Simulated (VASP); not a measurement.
# ZrO3 (Pm-3m) in VASP: single point with PBEsol

Aim: the single point of ZrO3 with PBEsol.

Everything below comes from runs of VASP 6.6.1. Logs are shortened: lines on timing, memory, paths and dates and some standing lists are left out, and cuts for length are marked.

### 1 The cell of the first run

The structure is cubic, space group Pm-3m (No. 221). The conventional cell has a = 4.128 Å, b = 4.128 Å, c = 4.128 Å, α = 90.00°, β = 90.00°, γ = 90.00°. Zr (site symmetry m-3m) has 6 O at 2.06 Å within 2.7 Å. O (site symmetry 4/mmm) has 2 Zr at 2.06 Å within 2.7 Å.

### 2 Single point, PBEsol

Contents of INCAR:

```
PREC = Accurate ; ENCUT = 600
EDIFF = 1E-6 ; ISMEAR = -1
SIGMA = 0.1 ; LREAL = F
LASPH = T ; NELM = 120
ALGO = Normal ; ISIF = 2
LWAVE = F ; LCHARG = T
GGA = PS ; LELF = T
LVHAR = T ; NBANDS = 23
GGA_COMPAT = F
```

Contents of KPOINTS:

```
regular mesh
0
Gamma
  5 5 5
```

Contents of POSCAR:

```
ZrO3
1.0
    4.1280982667      0.0000000000      0.0000000000
    0.0000000000      4.1280982667      0.0000000000
    0.0000000000      0.0000000000      4.1280982667
Zr O
1 3
Direct
    0.5000000000      0.5000000000      0.5000000000
    0.5000000000      0.5000000000      0.0000000000
    0.5000000000      0.0000000000      0.5000000000
    0.0000000000      0.5000000000      0.5000000000
```

Potentials or basis: VASP PAW PBE potentials, release 64 (Zr_sv, O).

On the command line:

```sh
> cat potpaw_PBE.64/Zr_sv/POTCAR potpaw_PBE.64/O/POTCAR > POTCAR
> mpirun -np 1 vasp_std > vasp.out
```

OUTCAR:

```text
PREC = Accurate
   ENCUT = 600
   EDIFF = 1E-6
   ISMEAR = -1
   LREAL = F
   LASPH = T
   NELM = 120
   ISIF = 2
   GGA = PS

 ion  position               nearest neighbor table
   1  0.500  0.500  0.500-   2 2.06   3 2.06   4 2.06   2 2.06   3 2.06   4 2.06
   2  0.500  0.500  0.000-   1 2.06   1 2.06
   3  0.500  0.000  0.500-   1 2.06   1 2.06
   4  0.000  0.500  0.500-   1 2.06   1 2.06

  LATTYP: Found a simple cubic cell.
 ALAT       =     4.1280982667

  Lattice vectors:

 A1 = (   4.1280982667,   0.0000000000,   0.0000000000)
 A2 = (   0.0000000000,   4.1280982667,   0.0000000000)
 A3 = (   0.0000000000,   0.0000000000,   4.1280982667)

Analysis of symmetry for initial positions (statically):
=====================================================================
 Subroutine PRICEL returns:
 Original cell was already a primitive cell.

 Routine SETGRP: Setting up the symmetry group for a
 simple cubic supercell.

 Subroutine GETGRP returns: Found 48 space group operations
 (whereof 48 operations were pure point group operations)
 out of a pool of 48 trial point group operations.

The static configuration has the point symmetry O_h .

Analysis of symmetry for dynamics (positions and initial velocities):
=====================================================================
 Subroutine PRICEL returns:
 Original cell was already a primitive cell.

 Routine SETGRP: Setting up the symmetry group for a
 simple cubic supercell.

 Subroutine GETGRP returns: Found 48 space group operations
 (whereof 48 operations were pure point group operations)
 out of a pool of 48 trial point group operations.

The dynamic configuration has the point symmetry O_h .

 Subroutine INISYM returns: Found 48 space group operations
 (whereof 48 operations are pure point group operations),
 and found     1 'primitive' translations

----------------------------------------------------------------------------------------

                                     Primitive cell

  volume of cell :      70.3477

  direct lattice vectors                    reciprocal lattice vectors
     4.128098267  0.000000000  0.000000000     0.242242295  0.000000000  0.000000000
     0.000000000  4.128098267  0.000000000     0.000000000  0.242242295  0.000000000
     0.000000000  0.000000000  4.128098267     0.000000000  0.000000000  0.242242295

  length of vectors
     4.128098267  4.128098267  4.128098267     0.242242295  0.242242295  0.242242295

  position of ions in fractional coordinates (direct lattice)
     0.500000000  0.500000000  0.500000000
     0.500000000  0.500000000  0.000000000
     0.500000000  0.000000000  0.500000000
     0.000000000  0.500000000  0.500000000

  ion indices of the primitive-cell ions
   primitive index   ion index
                 1           1
                 2           2
                 3           3
                 4           4

----------------------------------------------------------------------------------------

 KPOINTS: regular mesh

Automatic generation of k-mesh.
 Grid dimensions read from file:
 generate k-points for:    5    5    5

 Generating k-lattice:

  Cartesian coordinates                     Fractional coordinates (reciprocal lattice)
     0.048448459  0.000000000  0.000000000     0.200000000  0.000000000  0.000000000
     0.000000000  0.048448459  0.000000000     0.000000000  0.200000000  0.000000000
     0.000000000  0.000000000  0.048448459     0.000000000  0.000000000  0.200000000

  Length of vectors
     0.048448459  0.048448459  0.048448459

  Shift w.r.t. Gamma in fractional coordinates (k-lattice)
     0.000000000  0.000000000  0.000000000

 Subroutine IBZKPT returns following result:
 ===========================================

 Found     10 irreducible k-points:

 Following reciprocal coordinates:
            Coordinates               Weight
  0.000000  0.000000  0.000000      1.000000
  0.200000  0.000000  0.000000      6.000000
  0.400000  0.000000  0.000000      6.000000
  0.200000  0.200000  0.000000     12.000000
  0.400000  0.200000  0.000000     24.000000
  0.400000  0.400000  0.000000     12.000000
  0.200000  0.200000  0.200000      8.000000
  0.400000  0.200000  0.200000     24.000000
  0.400000  0.400000  0.200000     24.000000
  0.400000  0.400000  0.400000      8.000000
   k-points           NKPTS =     10   k-points in BZ     NKDIM =     10   number of bands    NBANDS=     23
   number of dos      NEDOS =    301   number of ions     NIONS =      4
   total plane-waves  NPLWV =  46656
   dimension x,y,z NGX =    36 NGY =   36 NGZ =   36
   dimension x,y,z NGXF=    72 NGYF=   72 NGZF=   72
   ions per type =               1   3
   NGX,Y,Z   is equivalent  to a cutoff of  14.50, 14.50, 14.50 a.u.
   NGXF,Y,Z  is equivalent  to a cutoff of  29.00, 29.00, 29.00 a.u.
 SYSTEM =  unknown system
   PREC   = accura    normal or accurate (medium, high low for compatibility)
   ISTART =      0    job   : 0-new  1-cont  2-samecut
   ICHARG =      2    charge: 1-file 2-atom 10-const
   ISPIN  =      1    spin polarized calculation?
   LNONCOLLINEAR =      F non collinear calculations
   LSORBIT =      F    spin-orbit coupling
   LASPH  =      T    aspherical Exc in radial PAW
   ENCUT  =  600.0 eV  44.10 Ry    6.64 a.u.   8.24  8.24  8.24*2*pi/ulx,y,z
   NELM   =    120;   NELMIN=  2; NELMDL= -5     # of ELM steps
   EDIFF  = 0.1E-05   stopping-criterion for ELM
   LREAL  =      F    real-space projection
   EDIFFG = 0.1E-04   stopping-criterion for IOM
   NSW    =      0    number of steps for IOM
   IBRION =     -1    ionic relax: 0-MD 1-quasi-New 2-CG
   NFREE  =      0    steps in history (QN), initial steepest desc. (CG)
   ISIF   =      2    stress and relaxation
   ISYM   =      2    0-nonsym 1-usesym 2-fastsym
   POTIM  = 0.5000    time-step for ionic-motion
   TEBEG  =    0.0;   TEEND  =   0.0 temperature during run
   PSTRESS=    0.0 pullay stress
   NELECT =      30.0000    total number of electrons
   NUPDOWN=      -1.0000    fix difference up-down
   EMIN   =  10.00;   EMAX   =-10.00  energy-range for DOS
   EFERMI =   0.00;   METHOD = LEGACY
   ISMEAR =    -1;   SIGMA  =   0.10  broadening in eV -4-tet -1-fermi 0-gaus
   EFERMI_NEDOS =   21; number of points for ismear=-14 and -15
   IALGO  =     38    algorithm
   IMIX   =      4    mixing-type and parameters
     AMIX     =   0.40;   BMIX     =  1.00
     AMIX_MAG =   1.60;   BMIX_MAG =  1.00
  volume/ion in A,a.u.               =      17.59       118.68
  Fermi-wavevector in a.u.,A,eV,Ry     =   1.232249  2.328613 20.659605  1.518438
  Thomas-Fermi vector in A             =   2.367027
   LORBIT       =      0    0 simple, 1 ext, 2 COOP (PROOUT), +10 PAW based schemes
   GGA     = PS    functional components
   LHFCALC =     F    Hartree Fock is set to
   AEXX    =    0.0000 exact exchange contribution
   IVDW    =     0    specifies the selected vdW correction
   LEPSILON=     F    determine dielectric tensor
   LRPA    =     F    only Hartree local field effects (RPA)
 non-spin polarized calculation
  energy-cutoff  :      600.00
  volume of cell :       70.35
 maximum number of plane-waves:      2358
 NGX is ok and might be reduce to    36
   NGX = 17   NGY = 17   NGZ = 17

 number of electron      29.9999987 magnetization

 Free energy of the ion-electron system (eV)
  ---------------------------------------------------
  ext. energy  EPLUGINS =         0.00000000
  ---------------------------------------------------
  free energy    TOTEN  =       -31.90667621 eV

  energy without entropy =      -31.68914482  energy(sigma->0) =      -31.79791051

 E-fermi :  -0.6646     XC(G=0):  -8.6150

 val. band max:       -0.6969214603   @ k =   0.4000   0.2000   0.0000
 cond. band min:      -0.6197704585   @ k =   0.4000   0.2000   0.2000
 fundamental gap:      0.0771510018
 Fermi energy:        -0.6646487775

 k-point     1 :       0.0000    0.0000    0.0000
  band No.  band energies     occupation
      1     -46.8837      2.00000
      2     -25.1001      2.00000
      3     -25.1001      2.00000
      4     -25.1001      2.00000
      5     -16.7522      2.00000
      6     -16.4773      2.00000
[... 15 lines left out ...]
     22       7.6885      0.00000
     23      13.3711      0.00000

 k-point     2 :       0.2000    0.0000    0.0000
  band No.  band energies     occupation
      1     -46.8822      2.00000
      2     -25.2112      2.00000
      3     -25.0978      2.00000
      4     -25.0978      2.00000
      5     -16.6775      2.00000
      6     -16.4735      2.00000
[... 15 lines left out ...]
     22       8.7646      0.00000
     23      12.1846      0.00000

 k-point     3 :       0.4000    0.0000    0.0000
  band No.  band energies     occupation
      1     -46.8799      2.00000
      2     -25.3797      2.00000
      3     -25.0940      2.00000
      4     -25.0940      2.00000
      5     -16.6480      2.00000
      6     -16.4674      2.00000
[... 15 lines left out ...]
     22       9.4323      0.00000
     23      11.1650      0.00000

 k-point     4 :       0.2000    0.2000    0.0000
  band No.  band energies     occupation
      1     -46.8808      2.00000
      2     -25.2094      2.00000
      3     -25.2080      2.00000
      4     -25.0954      2.00000
      5     -16.5904      2.00000
      6     -16.1970      2.00000
[... 15 lines left out ...]
     22       9.3570      0.00000
     23      12.2946      0.00000

 k-point     5 :       0.4000    0.2000    0.0000
  band No.  band energies     occupation
      1     -46.8784      2.00000
      2     -25.3770      2.00000
      3     -25.2046      2.00000
      4     -25.0916      2.00000
      5     -16.5667      2.00000
      6     -16.1460      2.00000
[... 70 lines left out ...]
 k-point     8 :       0.4000    0.2000    0.2000
  band No.  band energies     occupation
      1     -46.8770      2.00000
      2     -25.3743      2.00000
      3     -25.2028      2.00000
      4     -25.2014      2.00000
      5     -16.2162      2.00000
      6     -16.0943      2.00000
[... 15 lines left out ...]
     22      10.3320      0.00000
     23      11.5715      0.00000

 k-point     9 :       0.4000    0.4000    0.2000
  band No.  band energies     occupation
      1     -46.8746      2.00000
      2     -25.3701      2.00000
      3     -25.3696      2.00000
      4     -25.1981      2.00000
      5     -16.1492      2.00000
      6     -15.4664      2.00000
[... 15 lines left out ...]
     22      11.4516      0.00000
     23      11.5498      0.00000

 k-point    10 :       0.4000    0.4000    0.4000
  band No.  band energies     occupation
      1     -46.8723      2.00000
      2     -25.3660      2.00000
      3     -25.3653      2.00000
      4     -25.3653      2.00000
      5     -15.4707      2.00000
      6     -15.4427      2.00000
[... 15 lines left out ...]
     22      11.9092      0.00000
     23      11.9092      0.00000

------------------------ aborting loop because EDIFF is reached ----------------------------------------

  FORCE on cell =-STRESS in cart. coord.  units (eV):
  Direction    XX          YY          ZZ          XY          YZ          ZX
  --------------------------------------------------------------------------------------
  -------------------------------------------------------------------------------------
  Total        0.0641338      0.0641338      0.0641338     -0.0000000      0.0000000     -0.0000000
  in kB        1.4606538      1.4606538      1.4606538     -0.0000000      0.0000000     -0.0000000
  external PRESSURE =       1.4606538 kB  Pullay stress =       0.0000000 kB

 VOLUME and BASIS-vectors are now :
 -----------------------------------------------------------------------------
  energy-cutoff  :      600.00
  volume of cell :       70.35
      direct lattice vectors                 reciprocal lattice vectors
     4.128098267  0.000000000  0.000000000     0.242242295  0.000000000  0.000000000
     0.000000000  4.128098267  0.000000000     0.000000000  0.242242295  0.000000000
     0.000000000  0.000000000  4.128098267     0.000000000  0.000000000  0.242242295

 POSITION                                       TOTAL-FORCE (eV/Angst)
 -----------------------------------------------------------------------------------
      2.06405      2.06405      2.06405         0.000000      0.000000      0.000000
      2.06405      2.06405      0.00000         0.000000      0.000000      0.000000
      2.06405      0.00000      2.06405         0.000000      0.000000      0.000000
      0.00000      2.06405      2.06405         0.000000      0.000000      0.000000
 -----------------------------------------------------------------------------------
    total drift:                                0.000000      0.000000      0.000000

  FREE ENERGIE OF THE ION-ELECTRON SYSTEM (eV)
  ---------------------------------------------------
  free  energy   TOTEN  =       -31.9066762109 eV

  energy  without entropy=      -31.6891448162  energy(sigma->0) =      -31.79791051
```

Wall time 22 s (1 thread of Intel Xeon 8481C, shared host); peak memory 0.2 GiB.

What came out:

* Free energy: -31.9067 eV
* Pressure: 0.1 GPa
* Band gap on the k mesh: zero (bands 15 and 16 overlap by 0.50 eV)

Caveat: the PAW data sets were made with another functional, which shifts forces and pressure a little.

The gap in the log of VASP goes by the Fermi energy; the results here count the filled bands.